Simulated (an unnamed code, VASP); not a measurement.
## BeZn3Te4 in VASP and in the unnamed code

```
Be Zn Te
1.0
    -0.00035    0.00027   -7.01264
    -0.00115   -7.36042    0.00022
    -8.56799    0.00046   -0.00009
Be Zn Te
2 6 8
Direct
  0.50197 0.83104 0.50000
  0.00190 0.16898 0.99998
  0.49906 0.84204 0.00005
  0.99800 0.66854 0.24901
  0.99798 0.66851 0.75109
  0.99910 0.15793 0.49988
  0.49792 0.33153 0.74892
  0.49806 0.33141 0.25109
  0.61767 0.67518 0.73785
  0.61770 0.67513 0.26219
  0.11809 0.85415 0.00003
  0.14957 0.82584 0.50002
  0.11775 0.32488 0.23776
  0.11764 0.32486 0.76209
  0.64949 0.17413 0.99997
  0.61812 0.14585 0.50005
```

Change from the starting cell: cell x1, atoms moved at random (sigma 0.05 Å) and cell strained at random (1.5 %), then relaxed without symmetry.

Alike in both runs: functional PBE; k mesh 2 × 2 × 2; occupations gaussian, width 0.1 eV; no spin polarisation.

The unnamed code relaxed the structure, and its values are those at the end. VASP's run is a single point on that final structure, the one shown.

```csv
,VASP,unnamed code
version,VASP 6.6.1,unnamed code
potentials or method,"VASP PAW PBE potentials, release 64 (Be, Zn, Te)","scalar-relativistic, plane waves, PAW"
plane-wave cutoff (eV),520,420
valence electrons in the cell,124,204
```

```tsv
	VASP	unnamed code	unnamed code less VASP
gap on the k mesh at the Fermi level (eV)	1.62	1.62	+0.001
least direct gap on the mesh (eV)	1.62	1.62	+0.001
pressure (GPa)	0.1	0.0	-0.10
```

With one functional, cell and mesh, what is left measures potentials, basis and numerics. VASP's potentials hold 124 valence electrons a cell and the unnamed code's 204, so a difference there can come from the potentials and not from the codes.

The k mesh is coarse, so the values compare programs but aren't converged. Neither program's run includes spin-orbit coupling.

How long it took:

|  | VASP | unnamed code |
| --- | --- | --- |
| wall time | not given | 93 s |
| run on | 1 core | 1 thread |
| processor | Intel Xeon 8259CL | Intel Xeon 6975P-C (Granite Rapids) |
| launch command | `mpirun -np 1 vasp_std > vasp.out` | `dft run input.yaml --threads 1 --pin off --max-ram 2560MiB --backend cpu --events-out ev --progress --plain --runs-dir out` |

Each time is that of a single run on a host shared with other jobs, which can slow it. The unnamed code's time covers its whole relaxation, of 5 steps. The unnamed code was a development build. These times show the scale of the cost.
